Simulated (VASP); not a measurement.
NbP:

```xyz
2
Lattice="0.0000 2.7208 2.7208 2.7208 0.0000 2.7208 2.7208 2.7208 0.0000" Properties=species:S:1:pos:R:3 pbc="T T T"
Nb    0.0000    0.0000    0.0000
P     1.3604    1.3604    1.3604
```

```yaml
Program: VASP 6.6.1
Task: relaxation of cell and atoms
Functional: PBE
Potentials_or_basis: VASP PAW PBE potentials, release 64 (Nb_sv, P)
Cutoff: 600 eV
k_mesh: 9 × 9 × 9
Occupations: fermi-dirac, width 0.1 eV
Spin: non-collinear spin, typed start, spin-orbit coupling
Starting_moments: "[[0.278, -0.846, 0.455], [0.0, 0.0, 0.0]] μB"
```

At the start: pressure 10.0 GPa; volume 20.14 Å³/atom.

How do energy, volume and symmetry change on relaxing?

Over 4 steps the energy falls by 47.9 meV/atom and the volume is 21.78 Å³/atom (+8.2 %); space group F-43m (No. 216, to 0.1 Å) before and after; moment 0.00 μB per cell.

The path:
```
step  energy change (eV)  largest force (eV/Å)  pressure (GPa)  volume (Å³)
   1              0.0000                0.0000            9.98        40.28
   2              0.0369                0.0000           -8.74        48.05
   3             -0.0958                0.0000           -0.19        43.64
   4             -0.0958                0.0000            0.00        43.57
```

Final structure:
```
CELL_PARAMETERS angstrom
0.00000 2.79280 2.79280
2.79280 0.00000 2.79280
2.79280 2.79280 0.00000
ATOMIC_POSITIONS crystal
Nb 0.00000 0.00000 0.00000
P 0.25000 0.25000 0.25000
```

The PBE cell relaxation with spin-orbit coupling behind this (2 atoms in its input) needed 2.5 h of wall time on one MPI rank of Intel Xeon 6975P-C (Granite Rapids). Command: `mpirun -np 1 vasp_ncl > vasp.out`. The host was shared with other jobs, which can slow a run.
